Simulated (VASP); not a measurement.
Here is a VASP 6.6.1 calculation.

The input INCAR:

```
PREC = Accurate ; ENCUT = 400
EDIFF = 1E-6 ; ISMEAR = 0
SIGMA = 0.05 ; LREAL = F
LASPH = T ; NELM = 120
ALGO = Normal ; ISIF = 2
LWAVE = F ; LCHARG = F
LDIPOL = T ; IDIPOL = 3
DIPOL = 0.5 0.5 0.282 ; GGA = PE
IVDW = 12 ; NBANDS = 21
GGA_COMPAT = F ; NELMDL = -8
```

File KPOINTS:

```
regular mesh
0
Gamma
  6 6 1
```

Contents of POSCAR:

```
InSbHCl
1.0
    4.6453220953      0.0000000000      0.0000000000
   -2.3226610477      4.0229669433      0.0000000000
    0.0000000000      0.0000000000     18.7745578568
In Sb Cl H
1 1 1 1
Direct
    0.3333333333      0.6666666667      0.2543100026
    0.6666666667      0.3333333333      0.2130542850
   -0.1748087941      0.1748087941      0.3310095452
    0.1748087941     -0.1748087941      0.3310095452
```

Potentials or basis: VASP PAW PBE potentials, release 64 (In_d, Sb, Cl, H).

Launch:

```console
$ cat potpaw_PBE.64/In_d/POTCAR potpaw_PBE.64/Sb/POTCAR potpaw_PBE.64/Cl/POTCAR potpaw_PBE.64/H/POTCAR > POTCAR
$ mpirun -np 1 vasp_std > vasp.out
```

Question: Estimate the largest force.

Answer: 1.158 eV/Å.

Question: Predict the dispersion energy per atom.

Answer: -0.142 eV.

Question: Estimate the band gap on the k mesh.

Answer: 0.38 eV (least direct gap 0.72 eV).

Forces on the atoms (eV/Å):
```
In  -0.565  0.326  0.956
Sb  -0.033  0.019 -0.285
Cl   0.144 -0.083  0.186
H    0.454 -0.262 -0.857
```

Caveat: semilocal functionals underestimate gaps, and a narrow one can read as zero; spin-orbit coupling is left out, which moves the levels of the heavy elements.

The PBE+D3(BJ) single point behind this (4 atoms in its input) needed 2.6 min of wall time on one MPI rank of Intel Xeon 8481C. The host was shared with other jobs.
